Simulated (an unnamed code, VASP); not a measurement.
# SnGeTe2: VASP beside the unnamed code

Contents of INCAR:

```
PREC     = Accurate       # precision mode
ENCUT    = 520            # plane-wave cutoff, eV
EDIFF    = 1E-6           # SCF threshold, eV
ISMEAR   = 0              # smearing method
SIGMA    = 0.01           # smearing width, eV
LREAL    = F              # projectors in reciprocal space
LASPH    = T              # aspherical terms in the spheres
NELM     = 80             # most SCF steps
ALGO     = Normal         # electronic algorithm
ISIF     = 2              # what is computed and relaxed
LWAVE    = F              # write WAVECAR
LCHARG   = F              # write CHGCAR
GGA      = PE             # functional
NBANDS   = 28             # bands
```

File KPOINTS:

```
Automatic mesh
0
Gamma
  6 6 6
```

File POSCAR:

```
SnGeTe2
1.0
    2.1487589592      1.2405865635      7.0458783802
   -2.1487589592      1.2405865635      7.0458783802
    0.0000000000     -2.4811731270      7.0458783802
Ge Sn Te
1 1 2
Direct
    1.0000000000      0.0000000000      0.0000000000
    0.5000000000      0.5000000000      0.5000000000
    0.2561335881      0.2561335881      0.2561335881
    0.7438664119      0.7438664119      0.7438664119
```

Input for the unnamed code:

```yaml
crystal:
  lattice:
    - [2.1487589592, 1.2405865635, 7.0458783802]
    - [-2.1487589592, 1.2405865635, 7.0458783802]
    - [0.0, -2.481173127, 7.0458783802]
  atoms:
    - { symbol: Ge, position: [1.0, 0.0, 0.0] }
    - { symbol: Sn, position: [0.5, 0.5, 0.5] }
    - { symbol: Te, position: [0.2561335881, 0.2561335881, 0.2561335881] }
    - { symbol: Te, position: [0.7438664119, 0.7438664119, 0.7438664119] }
kpoints:
  mp_grid: { grid: [6, 6, 6] }
hamiltonian:
  xc: pbe
scf:
  occupations: { method: fixed }
  n_extra_bands: 5
output:
  forces: true
  stress: true
  eigenvalues: true
```

Alike in both runs: task single point; functional PBE; k mesh 6 × 6 × 6; no spin polarisation.

|  | VASP | unnamed code |
| --- | --- | --- |
| version | VASP 6.6.1 | unnamed code |
| potentials or method | VASP PAW PBE potentials, release 64 (Ge_d, Sn_d, Te) | plane waves, PAW |
| plane-wave cutoff (eV) | 520 | 420 |
| occupations | gaussian, width 0.01 eV | fixed |
| valence electrons in the cell | 40 | 60 |

|  | VASP | unnamed code | unnamed code less VASP |
| --- | --- | --- | --- |
| gap on the k mesh at the Fermi level (eV) | 0.12 | 0.12 | +0.001 |
| pressure (GPa) | 3.1 | 3.2 | +0.05 |
| rms of the force components (eV/Å) | 0.006 | 0.006 | 0.0000 |

Atom by atom the forces differ by 0.000 eV/Å (rms over components). VASP's potentials hold 40 valence electrons a cell and the unnamed code's 60, so a difference there can come from the potentials and not from the codes.

Neither program's run includes spin-orbit coupling.

Run times:

|  | VASP | unnamed code |
| --- | --- | --- |
| wall time | not given | 3.9 s |
| run on | 1 core | 2 threads |
| processor | Intel Xeon Platinum 8559C (Emerald Rapids) | Arm Neoverse V1 |
| launch command | `mpirun -np 1 vasp_std > vasp.out` | `dft run input.yaml --threads 2 --pin off --max-ram 2764MiB --backend cpu --events-out ev --progress --plain --runs-dir out` |

Each run was timed once on a host shared with other jobs, which can slow it. A run may also have computed things that aren't shown. The unnamed code was a development build. These times show the scale of the cost.
